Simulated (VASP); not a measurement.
# SiC (F-43m) in VASP: vibrations by perturbation theory with PBE

Aim: the vibrations by perturbation theory of SiC with PBE.

Program: VASP 6.6.1. These are calculated values, not measurements. Logs are shortened: lines on timing, memory, paths and dates and some standing lists are left out, and cuts for length are marked.

## Step 1: The cell of the first run

It takes space group F-43m (No. 216, cubic). The conventional cell has a = 4.380 Å, b = 4.380 Å, c = 4.380 Å, α = 90.00°, β = 90.00°, γ = 90.00°. Within 2.5 Å of Si (site symmetry -43m) lie 4 C at 1.90 Å. C (site symmetry -43m) has 4 Si at 1.90 Å within 2.5 Å.

## Step 2: Vibrations by perturbation theory, PBE

INCAR

```
SYSTEM = SiC
PREC = Accurate
ENCUT = 600
EDIFF = 1E-8
ISMEAR = 0
SIGMA = 0.01
LREAL = .FALSE.
LASPH = .TRUE.
NELM = 120
ALGO = Normal
ISIF = 2
LWAVE = .FALSE.
LCHARG = .FALSE.
GGA = PE
NBANDS = 11
IBRION = 8
NSW = 1
LEPSILON = .TRUE.
GGA_COMPAT = .FALSE.
```

KPOINTS

```
regular mesh
0
G
  10 10 10
  0 0 0
```

POSCAR

```
SiC
1.0
    0.0000000000      2.1898629701      2.1898629701
    2.1898629701      0.0000000000      2.1898629701
    2.1898629701      2.1898629701      0.0000000000
Si C
1 1
Direct
    0.7500000000      0.7500000000      0.7500000000
    0.0000000000      0.0000000000      0.0000000000
```

Potentials or basis: VASP PAW PBE potentials, release 64 (Si, C).

On the command line:

```
$ cat potpaw_PBE.64/Si/POTCAR potpaw_PBE.64/C/POTCAR > POTCAR
$ mpirun -np 1 vasp_std > vasp.out
```

OUTCAR:

```text
SYSTEM = SiC
   PREC = Accurate
   ENCUT = 600
   EDIFF = 1E-8
   ISMEAR = 0
   LREAL = .FALSE.
   LASPH = .TRUE.
   NELM = 120
   ISIF = 2
   GGA = PE
   IBRION = 8
   NSW = 1
   LEPSILON = .TRUE.

 ion  position               nearest neighbor table
   1  0.750  0.750  0.750-   2 1.90   2 1.90   2 1.90   2 1.90
   2  0.000  0.000  0.000-   1 1.90   1 1.90   1 1.90   1 1.90

  LATTYP: Found a face centered cubic cell.
 ALAT       =     4.3797259402

  Lattice vectors:

 A1 = (   0.0000000000,   2.1898629701,   2.1898629701)
 A2 = (   2.1898629701,   0.0000000000,   2.1898629701)
 A3 = (   2.1898629701,   2.1898629701,   0.0000000000)

Analysis of symmetry for initial positions (statically):
=====================================================================
 Subroutine PRICEL returns:
 Original cell was already a primitive cell.

 Routine SETGRP: Setting up the symmetry group for a
 face centered cubic supercell.

 Subroutine GETGRP returns: Found 24 space group operations
 (whereof 24 operations were pure point group operations)
 out of a pool of 48 trial point group operations.

The static configuration has the point symmetry T_d .

Analysis of symmetry for dynamics (positions and initial velocities):
=====================================================================
 Subroutine PRICEL returns:
 Original cell was already a primitive cell.

 Routine SETGRP: Setting up the symmetry group for a
 face centered cubic supercell.

 Subroutine GETGRP returns: Found 24 space group operations
 (whereof 24 operations were pure point group operations)
 out of a pool of 48 trial point group operations.

The dynamic configuration has the point symmetry T_d .

 Subroutine INISYM returns: Found 24 space group operations
 (whereof 24 operations are pure point group operations),
 and found     1 'primitive' translations

----------------------------------------------------------------------------------------

                                     Primitive cell

  volume of cell :      21.0030

  direct lattice vectors                    reciprocal lattice vectors
     0.000000000  2.189862970  2.189862970    -0.228324789  0.228324789  0.228324789
     2.189862970  0.000000000  2.189862970     0.228324789 -0.228324789  0.228324789
     2.189862970  2.189862970  0.000000000     0.228324789  0.228324789 -0.228324789

  length of vectors
     3.096933912  3.096933912  3.096933912     0.395470135  0.395470135  0.395470135

  position of ions in fractional coordinates (direct lattice)
     0.750000000  0.750000000  0.750000000
     0.000000000  0.000000000  0.000000000

  ion indices of the primitive-cell ions
   primitive index   ion index
                 1           1
                 2           2

----------------------------------------------------------------------------------------

 KPOINTS: regular mesh

Automatic generation of k-mesh.
 Grid dimensions read from file:
 generate k-points for:   10   10   10

 Generating k-lattice:

  Cartesian coordinates                     Fractional coordinates (reciprocal lattice)
[... 486 lines left out ...]
  ---------------------------------------------------
  ---------------------------------------------------
  free energy    TOTEN  =        -0.37817851 eV

  energy without entropy =       -0.37817851

------------------------ aborting loop because EDIFF is reached ----------------------------------------

--------------------------------------- Ionic step        2  -------------------------------------------

------------------------ aborting loop because EDIFF is reached ----------------------------------------

--------------------------------------- Ionic step        3  -------------------------------------------

------------------------ aborting loop because EDIFF is reached ----------------------------------------

 PIEZOELECTRIC TENSOR FIELD DIRECTION 3  (e Angst)
 -----------------------------------------------------------------------------
    -0.00062 -1.29057  0.00000           ( -0.00000 -0.05412  0.00000)
    -1.29057 -0.00062  0.00000           ( -0.05412 -0.00000  0.00000)
     0.00000  0.00000  0.00073           (  0.00000  0.00000 -0.00000)

 PIEZOELECTRIC TENSOR FIELD DIRECTION 3  (C/m^2)
 -----------------------------------------------------------------------------
    -0.00047 -0.98449  0.00000
    -0.98449 -0.00047  0.00000
     0.00000  0.00000  0.00056

--------------------------------------- Ionic step        4  -------------------------------------------

------------------------ aborting loop because EDIFF is reached ----------------------------------------

[... ionic steps 5 to 6 ...]

--------------------------------------- Ionic step        7  -------------------------------------------

 Free energy of the ion-electron system (eV)
  ---------------------------------------------------
  ---------------------------------------------------
  free energy    TOTEN  =        -0.12467628 eV

  energy without entropy =       -0.12467628

------------------------ aborting loop because EDIFF is reached ----------------------------------------

 INTERNAL STRAIN TENSOR  FOR ION    2  DIRECTION 1   (eV/Angst):
 -----------------------------------------------------------------------------
    -0.00784  0.00000  0.00000
     0.00000  0.00339 -7.50386
     0.00000 -7.50386  0.00339

 MACROSCOPIC STATIC DIELECTRIC TENSOR (including local field effects in DFT)
 ------------------------------------------------------
           7.039489     0.000000    -0.000000
           0.000000     7.039489     0.000000
          -0.000000     0.000000     7.039489
 ------------------------------------------------------

 PIEZOELECTRIC TENSOR (including local field effects)  for field in x, y, z        (e  Angst)
          XX          YY          ZZ          XY          YZ          ZX
  --------------------------------------------------------------------------------
  x    -0.00000    -0.00000    -0.00000     0.00000    -1.28799     0.00000
  y    -0.00000     0.00000    -0.00000     0.00000     0.00000    -1.28799
  z    -0.00000    -0.00000     0.00000    -1.28799     0.00000     0.00000

 PIEZOELECTRIC TENSOR (including local field effects)  for field in x, y, z        (C/m^2)
          XX          YY          ZZ          XY          YZ          ZX
  --------------------------------------------------------------------------------
  x    -0.00000    -0.00000    -0.00000     0.00000    -0.98252     0.00000
  y    -0.00000     0.00000    -0.00000     0.00000     0.00000    -0.98252
  z    -0.00000    -0.00000     0.00000    -0.98252     0.00000     0.00000

 BORN EFFECTIVE CHARGES (including local field effects) (in |e|, cummulative output)
 ---------------------------------------------------------------------------------
 ion    1
    1     2.68463     0.00000     0.00000
    2     0.00000     2.68463     0.00000
    3     0.00000     0.00000     2.68463
 ion    2
    1    -2.68463     0.00000     0.00000
    2     0.00000    -2.68463     0.00000
    3     0.00000     0.00000    -2.68463

 INTERNAL STRAIN TENSOR FOR ION    2 for displacements in x,y,z  (eV/Angst):
          X           Y           Z          XY          YZ          ZX
  --------------------------------------------------------------------------------
  x    -0.00000     0.00000     0.00000     0.00000    -7.50386     0.00000
  y     0.00000    -0.00000     0.00000     0.00000     0.00000    -7.50386
  z     0.00000     0.00000    -0.00000    -7.50386     0.00000     0.00000

 SECOND DERIVATIVES (NOT SYMMETRIZED)
 ------------------------------------
               1X          1Y          1Z          2X          2Y          2Z
  1X   -18.569802    0.000000    0.000000   18.569802    0.000000    0.000000
  1Y     0.000000  -18.569802    0.000000    0.000000   18.569802    0.000000
  1Z     0.000000    0.000000  -18.569802    0.000000    0.000000   18.569802
  2X    18.570143    0.000000    0.000000  -18.570143    0.000000    0.000000
  2Y     0.000000   18.570143    0.000000    0.000000  -18.570143    0.000000
  2Z     0.000000    0.000000   18.570143    0.000000    0.000000  -18.570143

 Eigenvectors and eigenvalues of the dynamical matrix
 ----------------------------------------------------

   1 f  =   23.226346 THz   145.935433 2PiTHz  774.747494 cm-1    96.056404 meV
             X         Y         Z           dx          dy          dz
      3.284794  3.284794  3.284794    -0.547314   -0.000000   -0.000000
      0.000000  0.000000  0.000000     0.836928    0.000000   -0.000000
[... 21 lines left out ...]
   6 f/i=    0.000098 THz     0.000614 2PiTHz    0.003258 cm-1     0.000404 meV
             X         Y         Z           dx          dy          dz
      3.284794  3.284794  3.284794    -0.002095   -0.596325    0.587230
      0.000000  0.000000  0.000000    -0.001370   -0.389970    0.384023

--------------------------------------------------------------------------------------------------------

 MACROSCOPIC STATIC DIELECTRIC TENSOR IONIC CONTRIBUTION
 ------------------------------------------------------
           3.343807    -0.000000     0.000000
          -0.000000     3.343807     0.000000
           0.000000     0.000000     3.343807
 ------------------------------------------------------

 ELASTIC MODULI CONTR FROM IONIC RELAXATION (kBar)
 Direction    XX          YY          ZZ          XY          YZ          ZX
 --------------------------------------------------------------------------------
 XX          -0.0000     -0.0000     -0.0000     -0.0000     -0.0000      0.0000
 YY          -0.0000     -0.0000     -0.0000      0.0000     -0.0000     -0.0000
 ZZ          -0.0000     -0.0000     -0.0000     -0.0000     -0.0000     -0.0000
 XY          -0.0000      0.0000     -0.0000   -210.1193     -0.0000      0.0000
 YZ          -0.0000     -0.0000     -0.0000     -0.0000   -210.1193      0.0000
 ZX           0.0000     -0.0000     -0.0000      0.0000      0.0000   -210.1193
 --------------------------------------------------------------------------------

 PIEZOELECTRIC TENSOR IONIC CONTR  for field in x, y, z        (C/m^2)
          XX          YY          ZZ          XY          YZ          ZX
  --------------------------------------------------------------------------------
  x     0.00000     0.00000     0.00000     0.00000     0.78873    -0.00000
  y    -0.00000     0.00000     0.00000    -0.00000    -0.00000     0.78873
  z     0.00000     0.00000     0.00000     0.78873     0.00000     0.00000
```

Wall time 7.3 min (1 thread of Intel Xeon 8481C, shared host); peak memory 0.26 GiB.

Results:

| Quantity | Value |
| --- | --- |
| Electronic dielectric tensor (diagonal) | 7.04 |
| Born charges (mean of the diagonal) | Si +2.68; C -2.68 e |
| Highest phonon frequency at Γ, LO-TO splitting left out | 775 cm⁻¹ |

Phonon frequencies in cm⁻¹ (negative: imaginary):
```
              q point        frequencies
(0.000, 0.000, 0.000)  0 0 0 775 775 775
```

Electronic dielectric tensor:
```
7.04 0.00 0.00
0.00 7.04 0.00
0.00 0.00 7.04
```

Born effective charge tensors (e):
atom 1, Si
```
2.68 0.00 0.00
0.00 2.68 0.00
0.00 0.00 2.68
```
atom 2, C
```
-2.68  0.00  0.00
 0.00 -2.68  0.00
 0.00  0.00 -2.68
```
